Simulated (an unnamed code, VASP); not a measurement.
Two plane-wave programs on Bi

```xyz
2
Lattice="4.0130 0.0000 0.0000 -2.0065 3.4754 0.0000 0.0000 0.0000 28.0000" Properties=species:S:1:pos:R:3 pbc="T T T"
Bi    0.0000    2.3169   15.2865
Bi    2.0065    1.1585   12.7135
```

Alike in both runs: task single point; functional LDA; k mesh 9 × 9 × 1; occupations gaussian, width 0.02 eV; no spin polarisation.

```csv
,VASP,unnamed code
version,VASP 6.6.1,unnamed code
potentials or method,"VASP PAW LDA potentials, release 64 (Bi_d)","scalar-relativistic, plane waves, PAW"
plane-wave cutoff (eV),520,420
valence electrons in the cell,30,30
```

VASP gave:

* gap on the k mesh at the Fermi level (eV): none
* rms of the force components (eV/Å): 0.909

Problem. What did the unnamed code give for the same quantities?

Solution. gap on the k mesh at the Fermi level (eV): none; rms of the force components (eV/Å): 0.922.

LDA's correlation is that of Perdew and Zunger in VASP and of Perdew and Wang (1992) in the unnamed code. Atom by atom the forces differ by 0.013 eV/Å (rms over components). A gap of «none» marks a metal or a gap that the smearing closes.

Spin-orbit coupling is off throughout.

Run times:

|  | VASP | unnamed code |
| --- | --- | --- |
| wall time | not given | 5.9 s |
| run on | 1 core | 1 thread |
| processor | Intel Xeon Platinum 8488C (Sapphire Rapids) | Arm Neoverse V1 |
| launch command | `mpirun -np 1 vasp_std > vasp.out` | `dft run input.yaml --threads 1 --pin off --max-ram 3072MiB --backend cpu --events-out ev --progress --plain --runs-dir out` |

Each run was timed once on a shared host, so it is rough. A time includes anything else that the run computed. The unnamed code was a development build.
